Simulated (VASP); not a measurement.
# Mg2C (Fm-3m) in VASP: notebook, part 3 of 3

VASP 6.6.1. The steps go on from the part before.

## 5. Relaxation of cell and atoms, PBE

This run uses another cell than the first one, of 16.06 Å³/atom.

The input, INCAR:

```
PREC = Accurate
ENCUT = 600
EDIFF = 1E-7
ISMEAR = 0
SIGMA = 0.1
LREAL = False
LASPH = True
NELM = 120
ALGO = Normal
ISIF = 3
LWAVE = False
LCHARG = False
GGA = PE
IBRION = 2
NSW = 90
EDIFFG = -0.04
GGA_COMPAT = False
NELMIN = 4
```

The input, KPOINTS:

```
Automatic mesh
0
Gamma
  6 6 6
```

The input, POSCAR:

```
Mg2C
1.0
    0.0000000000      2.8879433700      2.8879433700
    2.8879433700      0.0000000000      2.8879433700
    2.8879433700      2.8879433700      0.0000000000
Mg C
2 1
Direct
    0.2500000000      0.2500000000      0.2500000000
    0.7500000000      0.7500000000      0.7500000000
    0.0000000000      0.0000000000      0.0000000000
```

Potentials or basis: VASP PAW PBE potentials, release 64 (Mg, C).

Command:

```console
$ cat potpaw_PBE.64/Mg/POTCAR potpaw_PBE.64/C/POTCAR > POTCAR
$ mpirun -np 1 vasp_std > vasp.out
```

OUTCAR:

```text
PREC = Accurate
   ENCUT = 600
   EDIFF = 1E-7
   ISMEAR = 0
   LREAL = False
   LASPH = True
   NELM = 120
   ISIF = 3
   GGA = PE
   IBRION = 2
   NSW = 90
   EDIFFG = -0.04
   NELMIN = 4

 ion  position               nearest neighbor table
   1  0.250  0.250  0.250-   3 2.50   3 2.50   3 2.50   3 2.50   2 2.89   2 2.89   2 2.89   2 2.89
                             2 2.89   2 2.89
   2  0.750  0.750  0.750-   3 2.50   3 2.50   3 2.50   3 2.50   1 2.89   1 2.89   1 2.89   1 2.89
                             1 2.89   1 2.89
   3  0.000  0.000  0.000-   2 2.50   2 2.50   2 2.50   1 2.50   1 2.50   1 2.50   2 2.50   1 2.50

  LATTYP: Found a face centered cubic cell.
 ALAT       =     5.7758867400

  Lattice vectors:

 A1 = (   0.0000000000,   2.8879433700,   2.8879433700)
 A2 = (   2.8879433700,   0.0000000000,   2.8879433700)
 A3 = (   2.8879433700,   2.8879433700,   0.0000000000)

Analysis of symmetry for initial positions (statically):
=====================================================================
 Subroutine PRICEL returns:
 Original cell was already a primitive cell.

 Routine SETGRP: Setting up the symmetry group for a
 face centered cubic supercell.

 Subroutine GETGRP returns: Found 48 space group operations
 (whereof 48 operations were pure point group operations)
 out of a pool of 48 trial point group operations.

The static configuration has the point symmetry O_h .

Analysis of symmetry for dynamics (positions and initial velocities):
=====================================================================
 Subroutine PRICEL returns:
 Original cell was already a primitive cell.

 Routine SETGRP: Setting up the symmetry group for a
 face centered cubic supercell.

 Subroutine GETGRP returns: Found 48 space group operations
 (whereof 48 operations were pure point group operations)
 out of a pool of 48 trial point group operations.

The dynamic configuration has the point symmetry O_h .

 Subroutine INISYM returns: Found 48 space group operations
 (whereof 48 operations are pure point group operations),
 and found     1 'primitive' translations

----------------------------------------------------------------------------------------

                                     Primitive cell

  volume of cell :      48.1721

  direct lattice vectors                    reciprocal lattice vectors
     0.000000000  2.887943370  2.887943370    -0.173133589  0.173133589  0.173133589
     2.887943370  0.000000000  2.887943370     0.173133589 -0.173133589  0.173133589
     2.887943370  2.887943370  0.000000000     0.173133589  0.173133589 -0.173133589

  length of vectors
     4.084168681  4.084168681  4.084168681     0.299876172  0.299876172  0.299876172

  position of ions in fractional coordinates (direct lattice)
     0.250000000  0.250000000  0.250000000
     0.750000000  0.750000000  0.750000000
     0.000000000  0.000000000  0.000000000

  ion indices of the primitive-cell ions
   primitive index   ion index
                 1           1
                 2           2
                 3           3

----------------------------------------------------------------------------------------

 KPOINTS: Automatic mesh

Automatic generation of k-mesh.
 Grid dimensions read from file:
 generate k-points for:    6    6    6

 Generating k-lattice:

  Cartesian coordinates                     Fractional coordinates (reciprocal lattice)
    -0.028855598  0.028855598  0.028855598     0.166666667  0.000000000  0.000000000
     0.028855598 -0.028855598  0.028855598     0.000000000  0.166666667  0.000000000
     0.028855598  0.028855598 -0.028855598     0.000000000  0.000000000  0.166666667

  Length of vectors
     0.049979362  0.049979362  0.049979362

  Shift w.r.t. Gamma in fractional coordinates (k-lattice)
     0.000000000  0.000000000  0.000000000

 Subroutine IBZKPT returns following result:
 ===========================================

 Found     16 irreducible k-points:

 Following reciprocal coordinates:
            Coordinates               Weight
  0.000000  0.000000  0.000000      1.000000
  0.166667  0.000000  0.000000      8.000000
  0.333333  0.000000  0.000000      8.000000
  0.500000  0.000000  0.000000      4.000000
  0.166667  0.166667  0.000000      6.000000
  0.333333  0.166667  0.000000     24.000000
[... 8 lines left out ...]
 -0.333333  0.333333  0.166667     24.000000
 -0.333333  0.500000  0.166667     12.000000
   k-points           NKPTS =     16   k-points in BZ     NKDIM =     16   number of bands    NBANDS=      8
   number of dos      NEDOS =    301   number of ions     NIONS =      3
   total plane-waves  NPLWV =  46656
   dimension x,y,z NGX =    36 NGY =   36 NGZ =   36
   dimension x,y,z NGXF=    72 NGYF=   72 NGZF=   72
   ions per type =               2   1
   NGX,Y,Z   is equivalent  to a cutoff of  14.65, 14.65, 14.65 a.u.
   NGXF,Y,Z  is equivalent  to a cutoff of  29.31, 29.31, 29.31 a.u.
 SYSTEM =  unknown system
   PREC   = accura    normal or accurate (medium, high low for compatibility)
   ISTART =      0    job   : 0-new  1-cont  2-samecut
   ICHARG =      2    charge: 1-file 2-atom 10-const
   ISPIN  =      1    spin polarized calculation?
   LNONCOLLINEAR =      F non collinear calculations
   LSORBIT =      F    spin-orbit coupling
   LASPH  =      T    aspherical Exc in radial PAW
   ENCUT  =  600.0 eV  44.10 Ry    6.64 a.u.   8.16  8.16  8.16*2*pi/ulx,y,z
   NELM   =    120;   NELMIN=  4; NELMDL= -5     # of ELM steps
   EDIFF  = 0.1E-06   stopping-criterion for ELM
   LREAL  =      F    real-space projection
   EDIFFG = -.4E-01   stopping-criterion for IOM
   NSW    =     90    number of steps for IOM
   IBRION =      2    ionic relax: 0-MD 1-quasi-New 2-CG
   NFREE  =      1    steps in history (QN), initial steepest desc. (CG)
   ISIF   =      3    stress and relaxation
   ISYM   =      2    0-nonsym 1-usesym 2-fastsym
   POTIM  = 0.5000    time-step for ionic-motion
   TEBEG  =    0.0;   TEEND  =   0.0 temperature during run
   PSTRESS=    0.0 pullay stress
   NELECT =       8.0000    total number of electrons
   NUPDOWN=      -1.0000    fix difference up-down
   EMIN   =  10.00;   EMAX   =-10.00  energy-range for DOS
   EFERMI =   0.00;   METHOD = LEGACY
   ISMEAR =     0;   SIGMA  =   0.10  broadening in eV -4-tet -1-fermi 0-gaus
   EFERMI_NEDOS =   21; number of points for ismear=-14 and -15
   IALGO  =     38    algorithm
   IMIX   =      4    mixing-type and parameters
     AMIX     =   0.40;   BMIX     =  1.00
     AMIX_MAG =   1.60;   BMIX_MAG =  1.00
  volume/ion in A,a.u.               =      16.06       108.36
  Fermi-wavevector in a.u.,A,eV,Ry     =   0.899856  1.700481 11.017183  0.809740
  Thomas-Fermi vector in A             =   2.022741
   LORBIT       =      0    0 simple, 1 ext, 2 COOP (PROOUT), +10 PAW based schemes
   GGA     = PE    functional components
   LHFCALC =     F    Hartree Fock is set to
   AEXX    =    0.0000 exact exchange contribution
   IVDW    =     0    specifies the selected vdW correction
   LEPSILON=     F    determine dielectric tensor
   LRPA    =     F    only Hartree local field effects (RPA)
 conjugate gradient relaxation of ions
 non-spin polarized calculation
 Gauss-broadening in eV      SIGMA  =   0.10
  energy-cutoff  :      600.00
  volume of cell :       48.17
 maximum number of plane-waves:      1639
 NGX is ok and might be reduce to    36
   NGX = 17   NGY = 17   NGZ = 17

--------------------------------------- Ionic step        1  -------------------------------------------

 number of electron       8.0000000 magnetization

 Free energy of the ion-electron system (eV)
  ---------------------------------------------------
  ext. energy  EPLUGINS =         0.00000000
  ---------------------------------------------------
  free energy    TOTEN  =       -11.17654197 eV

  energy without entropy =      -11.17651170  energy(sigma->0) =      -11.17652684

 E-fermi :   2.9557     XC(G=0):  -9.2503

 val. band max:        2.7582754063   @ k =   0.0000   0.0000   0.0000
 cond. band min:       3.1263745379   @ k =   0.0000   0.0000   0.0000
 fundamental gap:      0.3680991316
 Fermi energy:         2.9557327509

 k-point     1 :       0.0000    0.0000    0.0000
  band No.  band energies     occupation
      1      -7.2449      2.00000
      2       2.7583      1.99477
      3       2.7583      1.99477
      4       2.7583      1.99477
      5       3.1264      0.01581
      6       8.2967      0.00000
      7       8.2967      0.00000
      8       8.2967      0.00000
[... 234 lines left out ...]
  energy  without entropy=      -11.4829743924  energy(sigma->0) =      -11.48297439

--------------------------------------- Ionic step        3  -------------------------------------------

 number of electron       8.0000000 magnetization

 Free energy of the ion-electron system (eV)
  ---------------------------------------------------
  ext. energy  EPLUGINS =         0.00000000
  ---------------------------------------------------
  free energy    TOTEN  =       -11.48334407 eV

  energy without entropy =      -11.48334407  energy(sigma->0) =      -11.48334407

 E-fermi :   4.0245     XC(G=0):  -9.8716

 val. band max:        3.6595239609   @ k =   0.0000   0.0000   0.0000
 cond. band min:       4.3897141480   @ k =   0.5000   0.5000   0.0000
 fundamental gap:      0.7301901872
 Fermi energy:         4.0245323335

 k-point     1 :       0.0000    0.0000    0.0000
  band No.  band energies     occupation
      1      -6.9698      2.00000
      2       3.6595      2.00000
      3       3.6595      2.00000
      4       3.6595      2.00000
      5       5.0378      0.00000
      6      10.1582      0.00000
      7      10.1582      0.00000
      8      10.1582      0.00000
[... 193 lines left out ...]
  FREE ENERGIE OF THE ION-ELECTRON SYSTEM (eV)
  ---------------------------------------------------
  free  energy   TOTEN  =       -11.4833440743 eV

  energy  without entropy=      -11.4833440717  energy(sigma->0) =      -11.48334407

 reached required accuracy - stopping structural energy minimisation
```

CONTCAR:

```text
Mg2C
   1.00000000000000
    -0.0000000000000000    2.7273772220640264    2.7273772220640264
     2.7273772220640264    0.0000000000000000    2.7273772220640264
     2.7273772220640264    2.7273772220640264    0.0000000000000000
  Mg              C
     2     1
Direct
     0.2500000000000000    0.2500000000000000    0.2500000000000000
     0.7500000000000000    0.7500000000000000    0.7500000000000000
     0.0000000000000000    0.0000000000000000    0.0000000000000000

  0.00000000E+00  0.00000000E+00  0.00000000E+00
  0.00000000E+00  0.00000000E+00  0.00000000E+00
  0.00000000E+00  0.00000000E+00  0.00000000E+00
```

Wall time 43 s (1 thread of Intel Xeon 8259CL, shared host); peak memory 0.21 GiB.

Results:

```yaml
Free_energy: -11.4833 eV
Relaxed_volume: 13.53 Å³/atom
Relaxed_cell: a = 3.857 Å, b = 3.857 Å, c = 3.857 Å, α = 60.00°, β = 60.00°, γ = 60.00°
Space_group_after_relaxing_to_0.1_Å: Fm-3m (No. 225)
Energy_gained_by_relaxing: 102.3 meV/atom
Ionic_steps: 3
Pressure_after_relaxing: 0.0 GPa
Band_gap_on_the_k_mesh: 0.73 eV (least direct gap 1.38 eV)
```

Step by step:
| step | energy change (eV) | largest force (eV/Å) | pressure (GPa) | volume (Å³) |
| --- | --- | --- | --- | --- |
| 1 | 0.0000 | 0.0000 | -11.15 | 48.17 |
| 2 | -0.3064 | 0.0000 | -0.51 | 40.79 |
| 3 | -0.3068 | 0.0000 | -0.02 | 40.58 |

Final structure:
```
Mg C
1.0
     0.00000    2.72738    2.72738
     2.72738    0.00000    2.72738
     2.72738    2.72738    0.00000
Mg C
2 1
Direct
  0.25000 0.25000 0.25000
  0.75000 0.75000 0.75000
  0.00000 0.00000 0.00000
```

Caveat: the volume moved by over 15 % at a fixed basis, so the end points are rough.

## 6. Relaxation of cell and atoms, PBE

The input, INCAR:

```
SYSTEM = Mg2C
PREC = Accurate
ENCUT = 600
EDIFF = 1E-7
ISMEAR = 0
SIGMA = 0.02
LREAL = .FALSE.
LASPH = .TRUE.
NELM = 120
ALGO = Normal
ISIF = 3
LWAVE = .FALSE.
LCHARG = .FALSE.
GGA = PE
IBRION = 2
NSW = 100
EDIFFG = -0.01
GGA_COMPAT = .FALSE.
NELMIN = 4
```

The input, KPOINTS:

```
regular mesh
0
G
  8 8 8
  0 0 0
```

The input, POSCAR:

```
Mg2C
1.0
    0.0000000000      2.7305525741      2.7305525741
    2.7305525741      0.0000000000      2.7305525741
    2.7305525741      2.7305525741      0.0000000000
Mg C
2 1
Direct
    0.2500000000      0.2500000000      0.2500000000
    0.7500000000      0.7500000000      0.7500000000
    0.0000000000      0.0000000000      0.0000000000
```

Potentials or basis: VASP PAW PBE potentials, release 64 (Mg, C).

Command:

```console
$ cat potpaw_PBE.64/Mg/POTCAR potpaw_PBE.64/C/POTCAR > POTCAR
$ mpirun -np 1 vasp_std > vasp.out
```

Wall time 31 s (1 thread of Intel Xeon 8259CL, shared host); peak memory 0.19 GiB.

Results (log left out):

- Free energy: -11.4863 eV
- Relaxed volume: 13.53 Å³/atom
- Relaxed cell: a = 3.857 Å, b = 3.857 Å, c = 3.857 Å, α = 60.00°, β = 60.00°, γ = 60.00°
- Space group after relaxing (to 0.1 Å): Fm-3m (No. 225)
- Energy gained by relaxing: 0.0 meV/atom
- Ionic steps: 2
- Pressure after relaxing: 0.0 GPa
- Band gap on the k mesh: 0.73 eV (least direct gap 1.38 eV)

The path:
```tsv
step	energy change (eV)	largest force (eV/Å)	pressure (GPa)	volume (Å³)
1	0.0000	0.0000	-0.28	40.72
2	-0.0001	0.0000	0.03	40.58
```

Final structure:
```xyz
3
Lattice="0.0000 2.7274 2.7274 2.7274 0.0000 2.7274 2.7274 2.7274 0.0000" Properties=species:S:1:pos:R:3 pbc="T T T"
Mg    1.3637    1.3637    1.3637
Mg    4.0911    4.0911    4.0911
C     0.0000    2.7274    2.7274
```

Levels at points of the mesh, in eV from the valence-band top:
| k point | band 2 | band 3 | band 4 | band 5 | band 6 | band 7 |
| --- | --- | --- | --- | --- | --- | --- |
| (0.00, 0.00, 0.00) | 0.00 | 0.00 | 0.00 | 1.38 | 6.50 | 6.50 |
| (0.50, 0.00, 0.00) | -4.70 | -0.42 | -0.42 | 3.32 | 5.55 | 5.55 |
| (0.50, 0.50, 0.00) | -4.01 | -1.52 | -1.52 | 0.74 | 4.03 | 8.83 |

A k mesh can miss the band edges.

## 7. The runs side by side

```tsv
task	cell	k mesh	smearing	gap on the mesh (eV)	pressure (GPa)	relaxed volume (Å³/atom)
single point	a = 3.862 Å, angles 60.0°, 3 atoms	6 × 6 × 6	gaussian 0.1 eV	0.73	-0.3	-
single point	a = 4.084 Å, angles 60.0°, 3 atoms	6 × 6 × 6	gaussian 0.1 eV	0.37	-11.2	-
single point	a = 3.861 Å, angles 60.0°, 3 atoms	8 × 8 × 8	gaussian 0.02 eV	0.73	-0.3	-
relaxation of cell and atoms	relaxed from a = 4.084 Å, angles 60.0°, 3 atoms	6 × 6 × 6	gaussian 0.1 eV	0.73	0.0	13.53
relaxation of cell and atoms	relaxed from a = 3.862 Å, angles 60.0°, 3 atoms	8 × 8 × 8	gaussian 0.02 eV	0.73	0.0	13.53
```

Alike in all rows: level PBE; potentials or basis VASP PAW PBE potentials, release 64 (Mg, C); no spin polarisation; cutoff (eV) 600.

Caveats: the cell stands under tension (at least some runs); the volume moved by over 15 % at a fixed basis, so the end points are rough (at least some runs).

Absolute energies hang on the potentials; compare differences alone.
